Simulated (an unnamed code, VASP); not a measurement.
# ZnSe in VASP and in the unnamed code

```xyz
4
Lattice="4.0536 0.0000 0.0000 0.0000 5.7327 0.0000 0.0000 0.0000 18.0268" Properties=species:S:1:pos:R:3 pbc="T T T"
Zn    0.0000    4.8041    8.6973
Zn    2.0268    1.9378    9.3295
Se    2.0268    3.7949    7.8177
Se    0.0000    0.9286   10.2091
```

Alike in both runs: functional PBE; k mesh 6 × 5 × 1; occupations fermi-dirac, width 0.02 eV; no spin polarisation.

The unnamed code relaxed the structure, and its values are those at the end. VASP's run is a single point on that final structure, the one shown.

|  | VASP | unnamed code |
| --- | --- | --- |
| version | VASP 6.6.1 | unnamed code |
| potentials or method | VASP PAW PBE potentials, release 64 (Zn, Se), cutoff 520 eV | all-electron LAPW, scalar-relativistic |

```csv
,VASP,unnamed code,unnamed code less VASP
gap on the k mesh at the Fermi level (eV),2.40,2.40,+0.004
rms of the force components (eV/Å),0.011,0.003,-0.0079
```

The unnamed code ran all-electron here, and VASP with PAW potentials.

Cost of the runs:

|  | VASP | unnamed code |
| --- | --- | --- |
| wall time | not given | 206 s |
| run on | 1 core | 1 thread |
| processor | Intel Xeon Platinum 8259CL (Skylake/Cascade Lake) | Intel Xeon Platinum 8259CL (Skylake/Cascade Lake) |
| launch command | `mpirun -np 1 vasp_std > vasp.out` | `dft run input.yaml --threads 1 --pin off --max-ram 3584MiB --backend cpu --events-out ev --progress --plain --runs-dir out` |

Each time is that of a single run on a shared host, so it is rough. The unnamed code's time covers its whole relaxation, of 2 steps. The unnamed code was a development build. These times show the scale of the cost.
